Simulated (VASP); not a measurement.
AlGa2As3: single point with PBE

The system is AlGa2As3.

```xyz
6
Lattice="-2.0055 6.0163 2.8348 2.0055 -6.0163 2.8348 2.0055 6.0163 -2.8348" Properties=species:S:1:pos:R:3 pbc="T T T"
Al    0.0000    0.0000   -0.0042
As    0.0000    6.0163    1.4182
As    0.0000    2.0045    1.4175
As    2.0055    4.0118   -1.4173
Ga    0.0000    8.0240    0.0016
Ga    0.0000    4.0085    0.0016
```

| Quantity | Value |
| --- | --- |
| Program | VASP 6.6.1 |
| Task | single point |
| Functional | PBE |
| Potentials or basis | VASP PAW PBE potentials, release 64 (Al, As, Ga_d) |
| Cutoff | 520 eV |
| k mesh | 8 × 8 × 8 |
| Occupations | fermi-dirac, width 0.02 eV |
| Spin | non-collinear spin, zero start, spin-orbit coupling |
| Starting moments | [[0.0, 0.0, 0.0], [0.0, 0.0, 0.0], [0.0, 0.0, 0.0], [0.0, 0.0, 0.0], [0.0, 0.0, 0.0], [0.0, 0.0, 0.0]] μB |
| Dipole correction | no |
| Further INCAR settings | ALGO = Normal; EDIFF = 1e-06; NBANDS = 60 |

* Pressure: 2.7 GPa
* Largest force: 0.059 eV/Å
* Net moment: 0.00 μB per cell
* Valence electrons inside the program's atomic spheres: Al 0.78; As 2.87, 2.85 (each value once); Ga 11.66

Forces in eV/Å, atoms in the order of the input:
```
Al   0.000  0.000  0.010
As   0.000  0.000  0.059
As   0.000 -0.050 -0.029
As   0.000  0.050 -0.029
Ga   0.000 -0.003 -0.006
Ga   0.000  0.003 -0.006
```

Moments on the atoms (μB; x, y, z):
```
Al  0.00 0.00 0.00
As  0.00 0.00 0.00
As  0.00 0.00 0.00
As  0.00 0.00 0.00
Ga  0.00 0.00 0.00
Ga  0.00 0.00 0.00
```

Run time: 19 min on 4 MPI ranks on Intel(R) Xeon(R) 6975P-C (Granite Rapids), with other jobs on the host, peak memory 2.3 GiB a rank.
